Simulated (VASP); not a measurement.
# Tl: single point with PBE

Crystal: Tl.

```
Tl
1.0
     2.88711    0.00000    0.00000
     0.00000    2.88711    0.00000
     0.00000    0.00000    2.88711
Tl
1
Direct
  0.00000 0.00000 0.00000
```

This isn't the form of Tl at room conditions, which is hcp.

```
Program             : VASP 6.6.1
Task                : single point
Functional          : PBE
Potentials or basis : VASP PAW PBE potentials, release 64 (Tl_d)
Cutoff              : 500 eV
k mesh              : 12 × 12 × 12
Occupations         : fermi-dirac, width 0.08 eV
Spin                : no spin polarisation
```

```yaml
Pressure: 20.1 GPa
Band_gap_on_the_k_mesh: zero (an odd number of electrons rules out a gap without spin polarisation)
```

Levels at points of the mesh, in eV from the Fermi level:
| k point | band 4 | band 5 | band 6 | band 7 | band 8 | band 9 |
| --- | --- | --- | --- | --- | --- | --- |
| (0.00, 0.00, 0.00) | -11.24 | -11.24 | -11.24 | 8.11 | 8.11 | 8.11 |
| (0.50, 0.00, 0.00) | -11.83 | -11.19 | -6.42 | -4.29 | 12.08 | 12.08 |
| (0.50, 0.50, 0.00) | -11.74 | -10.67 | -2.35 | -0.96 | -0.96 | 5.22 |
| (0.50, 0.50, 0.50) | -10.63 | -10.63 | 2.16 | 2.42 | 2.42 | 2.42 |

Wall time 8.5 s on 1 thread of Intel Xeon 8481C, on a shared host, peak memory 0.15 GiB.

Caveat: the cell stands under pressure; spin-orbit coupling is left out, which moves the levels of the heavy elements.
